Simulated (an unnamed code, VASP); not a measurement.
## Ge: VASP beside the unnamed code

```
CELL_PARAMETERS angstrom
1.47743 -2.64817 0.00000
1.47743 2.64817 0.00000
0.00000 0.00000 4.68599
ATOMIC_POSITIONS crystal
Ge 0.65263 0.34737 0.25000
Ge 0.34737 0.65263 0.75000
```

Alike in both runs: functional PBEsol; k mesh 12 × 12 × 7; occupations fermi-dirac, width 0.1 eV; no spin polarisation.

The unnamed code relaxed the structure, and its values are those at the end. VASP's run is a single point on that final structure, the one shown.

|  | VASP | unnamed code |
| --- | --- | --- |
| version | VASP 6.6.1 | unnamed code |
| potentials or method | VASP PAW PBE potentials, release 64 (Ge_d), cutoff 520 eV | plane waves, PAW |
| valence electrons in the cell | 28 | 28 |

|  | VASP | unnamed code | unnamed code less VASP |
| --- | --- | --- | --- |
| gap on the k mesh at the Fermi level (eV) | none | none | - |
| pressure (GPa) | 0.0 | 0.0 | -0.04 |

VASP's potentials were made for PBE, not for PBEsol. A gap of «none» marks a metal or a gap that the smearing closes.

Run times:

- unnamed code: 65 s of wall time on 1 thread of an Arm Neoverse V1.

Each time is that of a single run on a shared host, so it is rough. The unnamed code's time covers its whole relaxation, of 13 steps. The unnamed code was a development build.
